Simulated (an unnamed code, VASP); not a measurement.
**MnS in VASP and in the unnamed code**

```
Mn S
1.0
     0.00000    2.60450    2.60450
     2.60450    0.00000    2.60450
     2.60450    2.60450    0.00000
Mn S
1 1
Cartesian
  0.0000 0.0000 0.0000
  2.6045 2.6045 2.6045
```

Alike in both runs: task single point; functional PBE; k mesh 9 × 9 × 9; occupations fermi-dirac, width 0.05 eV; collinear spin; Hubbard terms Mn d U = 6.2 eV.

|  | VASP | unnamed code |
| --- | --- | --- |
| version | VASP 6.6.1 | unnamed code |
| potentials or method | VASP PAW PBE potentials, release 64 (Mn_sv, S) | unnamed-code PAW polarizable |
| plane-wave cutoff (eV) | 680 | 420 |
| valence electrons in the cell | 21 | 21 |

VASP gave:

* gap on the k mesh at the Fermi level (eV): 1.17
* least direct gap on the mesh (eV): 3.30
* pressure (GPa): 5.1
* net moment per atom (μB): 2.50
* size of the moment on the site where the two differ most (μB): 4.57

Task: What did the unnamed code give for the same quantities?

Result: gap on the k mesh at the Fermi level (eV): 1.18; least direct gap on the mesh (eV): 3.16; pressure (GPa): 7.1; net moment per atom (μB): 2.50; size of the moment on the site where the two differ most (μB): 4.55.

Site moments also hang on the region over which each program counts them. The programs project onto different local orbitals, so the same U acts differently, and such runs can settle in different states.

Noted on the unnamed code's run: the magnetic or orbital state may not be the lowest; odd divisions of the mesh miss points on the zone boundary, where band edges often lie, so the gap on the mesh can be too wide.

Run times:

- unnamed code: 4.8 s of wall time on 1 thread of an Arm Neoverse V1, started by `dft run input.yaml --threads 1 --pin off --max-ram 2560MiB --backend cpu --events-out ev --progress --plain --runs-dir out`.

Each run was timed once on a host shared with other jobs, which can slow it. A run may also have computed things that aren't shown. The unnamed code was a development build. These times show the scale of the cost.
